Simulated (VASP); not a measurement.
Wanted: the native input for a VASP 6.6.1 run.

* Task: single point
* Functional: PBEsol
* Potentials or basis: VASP PAW PBE potentials, release 64 (Ba_sv, Zr_sv, O_h)
* Cutoff: 1340 eV
* k mesh: 6 × 6 × 6
* Occupations: fermi-dirac, width 0.05 eV
* Spin: no spin polarisation
* Dipole correction: no
* Further INCAR settings: ALGO = Normal; EDIFF = 1e-06; NBANDS = 28

The structure of BaZrO3 lies in POSCAR:

```
BaZrO3
1.0
    4.2190980275      0.0000000000      0.0000000000
    0.0000000000      4.2190980275      0.0000000000
    0.0000000000      0.0000000000      4.2190980275
Ba Zr O
1 1 3
Direct
    0.0000000000      0.0000000000      0.0000000000
    0.5000000000      0.5000000000      0.5000000000
    0.5000000000      0.5000000000      0.0000000000
    0.5000000000      0.0000000000      0.5000000000
    0.0000000000      0.5000000000      0.5000000000
```

These files were run (other wordings do the same):

INCAR

```
ALGO = Normal
EDIFF = 1E-6
ENCUT = 1340
GGA = PS
GGA_COMPAT = F
ISIF = 2
ISMEAR = -1
LASPH = T
LCHARG = F
LREAL = F
LWAVE = F
NBANDS = 28
NELM = 120
PREC = Accurate
SIGMA = 0.05
```

KPOINTS

```
k-points
0
Gamma
  6 6 6
```

Potentials or basis: VASP PAW PBE potentials, release 64 (Ba_sv, Zr_sv, O_h).

The run is started by

```bash
$ cat potpaw_PBE.64/Ba_sv/POTCAR potpaw_PBE.64/Zr_sv/POTCAR potpaw_PBE.64/O_h/POTCAR > POTCAR
$ mpirun -np 1 vasp_std > vasp.out
```

It gave:

```json
{
  "Pressure": "-3.3 GPa",
  "Band gap on the k mesh": "3.07 eV (least direct gap 3.31 eV)"
}
```

Caveat: the cell stands under tension; the PAW data sets were made with another functional, which shifts forces and pressure a little; spin-orbit coupling is left out, which moves the levels of the heavy elements.

Run time: 3.1 min on 1 thread of Intel(R) Xeon(R) Platinum 8259CL CPU @ 2.50GHz (Skylake/Cascade Lake), with other jobs on the host, peak memory 0.46 GiB.
